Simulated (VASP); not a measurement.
**CeF2: relaxation of cell and atoms with PBEsol**

Crystal: CeF2.

```
Ce F
1.0
     3.31391    0.00000    0.00000
    -1.65695    2.86993    0.00000
     0.00000    0.00000    5.34602
Ce F
1 2
Direct
  0.00000 0.00000 0.00000
  0.33333 0.66667 0.25200
  0.66667 0.33333 0.74800
```

- Program: VASP 6.6.1
- Task: relaxation of cell and atoms
- Functional: PBEsol
- Potentials or basis: VASP PAW PBE potentials, release 64 (Ce, F)
- Cutoff: 600 eV
- k mesh: 10 × 10 × 6
- Occupations: gaussian, width 0.05 eV
- Spin: collinear spin, ferromagnetic start
- Starting moments: [1.0, 0.0, 0.0] μB
- Dipole correction: no
- Further INCAR settings: ALGO = Normal; EDIFF = 1e-06; IBRION = 2; EDIFFG = -0.01; NSW = 80; ISIF = 3

```json
{
  "Relaxed volume": "17.88 Å³/atom",
  "Relaxed cell": "a = 3.368 Å, b = 3.368 Å, c = 5.461 Å, α = 90.00°, β = 90.00°, γ = 120.00°",
  "Space group after relaxing (to 0.1 Å)": "P-3m1 (No. 164)",
  "Energy gained by relaxing": "29.6 meV/atom",
  "Ionic steps": "10",
  "Pressure after relaxing": "0.0 GPa",
  "Largest force after relaxing": "0.009 eV/Å",
  "Band gap on the k mesh": "0.11 eV (least direct gap 0.12 eV)",
  "Net moment": "0.00 μB per cell",
  "Valence electrons inside the program's atomic spheres": "Ce 9.78; F 6.07"
}
```

Forces in eV/Å, atoms in the order of the input:
```
Ce   0.000  0.000  0.000
F    0.000  0.000  0.009
F    0.000  0.000 -0.009
```

Stress tensor (GPa, compression positive):
```
 0.08  0.00  0.00
 0.00  0.08  0.00
 0.00  0.00 -0.06
```

Step by step:
```csv
step,energy change (eV),largest force (eV/Å),pressure (GPa),volume (Å³)
1,0.0000,0.9455,7.41,50.84
2,-0.0239,0.6597,-5.14,56.83
3,-0.0887,0.0102,-0.13,53.92
4,-0.0887,0.0264,0.00,53.86
5,-0.0887,0.0235,-0.02,53.82
6,-0.0888,0.0144,0.00,53.71
7,-0.0887,0.0044,0.05,53.49
8,-0.0889,0.0107,-0.03,53.66
9,-0.0888,0.0061,0.01,53.61
10,-0.0889,0.0086,0.03,53.64
```

Final structure:
```
Ce F
1.0
     3.36768    0.00000    0.00000
    -1.68384    2.91649    0.00000
     0.00000    0.00000    5.46133
Ce F
1 2
Cartesian
  0.0000 0.0000 0.0000
  0.0000 1.9443 1.4061
  1.6838 0.9722 4.0552
```

Levels at points of the mesh, in eV from the valence-band top:
Spin up:
```
           k point  band 11  band 12  band 13  band 14  band 15  band 16
(0.00, 0.00, 0.00)    -6.34    -6.34    -0.05     0.50     0.50     0.56
(0.50, 0.00, 0.00)    -6.18    -5.80    -0.51     0.17     0.21     0.42
(0.00, 0.00, 0.50)    -6.39    -6.39    -0.05     0.50     0.50     0.60
(0.50, 0.00, 0.50)    -6.08    -5.97    -0.44     0.17     0.21     0.40
```
Spin down:
```csv
k point,band 10,band 11,band 12,band 13,band 14,band 15,band 16,band 17
"(0.00, 0.00, 0.00)",-6.34,-6.34,-6.34,-0.05,0.50,0.50,0.56,0.62
"(0.50, 0.00, 0.00)",-6.51,-6.18,-5.80,-0.51,0.17,0.21,0.42,0.49
"(0.00, 0.00, 0.50)",-6.92,-6.39,-6.39,-0.05,0.50,0.50,0.60,0.71
"(0.50, 0.00, 0.50)",-6.27,-6.08,-5.97,-0.44,0.17,0.21,0.40,0.46
```

Run time: 8.8 min on 1 thread of Intel(R) Xeon(R) 6975P-C (Granite Rapids), with other jobs on the host, peak memory 0.35 GiB.

Caveat: the magnetic or orbital state may not be the lowest; the moments typed at the start vanished in this run; the PAW data sets were made with another functional, which shifts forces and pressure a little; spin-orbit coupling is left out, which moves the levels of the heavy elements; semilocal functionals describe open f shells poorly, which spoils levels, moments and volumes. The state reached can hang on the start; a lower one may exist.
